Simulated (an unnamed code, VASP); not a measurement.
**One calculation of GaAs, two programs**

```
Ga As
1.0
     4.24800    0.00000    0.00000
    -2.12400    3.67888    0.00000
     0.00000    0.00000   28.00000
Ga As
1 1
Cartesian
  0.0000 2.4526 14.4285
  2.1240 1.2263 13.5715
```

Alike in both runs: task single point; functional PBE; k mesh 9 × 9 × 1; occupations gaussian, width 0.02 eV; no spin polarisation.

|  | VASP | unnamed code |
| --- | --- | --- |
| version | VASP 6.6.1 | unnamed code |
| potentials or method | VASP PAW PBE potentials, release 64 (Ga_d, As), cutoff 400 eV | scalar-relativistic, plane waves, PAW |
| valence electrons in the cell | 18 | 28 |

```tsv
	VASP	unnamed code	unnamed code less VASP
gap on the k mesh at the Fermi level (eV)	0.84	0.84	+0.007
least direct gap on the mesh (eV)	0.84	0.84	+0.007
rms of the force components (eV/Å)	0.657	0.664	+0.0070
```

Atom by atom the forces differ by 0.007 eV/Å (rms over components). The functional is the same, so the differences come from potentials, cutoffs and numerics. VASP's potentials hold 18 valence electrons a cell and the unnamed code's 28, so a difference there can come from the potentials and not from the codes.

Time and hardware:

|  | VASP | unnamed code |
| --- | --- | --- |
| wall time | not given | 18 s |
| run on | 1 core | 1 thread |
| processor | Intel Xeon 8259CL | Arm Neoverse N1 |
| launch command | `mpirun -np 1 vasp_std > vasp.out` | `dft run input.yaml --threads 1 --pin off --max-ram 3072MiB --backend cpu --events-out ev --progress --plain --runs-dir out` |

Each time is that of a single run on a host shared with other jobs, which can slow it. A time includes anything else that the run computed. The unnamed code was a development build.
